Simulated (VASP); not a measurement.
A run of VASP 6.6.1:

Contents of INCAR:

```
  PREC = Accurate
  ENCUT = 500
  EDIFF = 1E-6
  ISMEAR = 0
  SIGMA = 0.2
  LREAL = F
  LASPH = T
  NELM = 120
  ALGO = Normal
  ISIF = 2
  LWAVE = F
  LCHARG = T
  GGA = PE
  LELF = T
  LVHAR = T
  NBANDS = 25
  GGA_COMPAT = F
```

Contents of KPOINTS:

```
Automatic mesh
0
Gamma
  4 4 3
```

File POSCAR:

```
Al2Pt
1.0
    5.5219379131      0.0000000000      0.0000000000
   -2.7609689566      4.7821385109      0.0000000000
    0.0000000000      0.0000000000      6.2095682383
Al Pt
4 2
Direct
    0.8291324524      0.1708675476      0.0000000000
    0.8291324524      0.6582649048      0.0000000000
    0.3417350952      0.1708675476      0.0000000000
    0.3333333333      0.6666666667      0.0000000000
    0.0000000000      0.0000000000      0.7091636152
    0.0000000000      0.0000000000      0.2908363848
```

Potentials or basis: VASP PAW PBE potentials, release 64 (Al, Pt).

The run is started by

```sh
$ cat potpaw_PBE.64/Al/POTCAR potpaw_PBE.64/Pt/POTCAR > POTCAR
$ mpirun -np 1 vasp_std > vasp.out
```

Hardware: 1 thread of AMD EPYC 9R45 96-Core Processor (Zen 5), on a shared host.

Question: How long does it take, and how much memory?

Answer: It took 17 s on 1 thread of AMD EPYC 9R45 96-Core Processor (Zen 5), on a shared host, peak memory 0.22 GiB. Counts: scf iterations 15, k points 8.
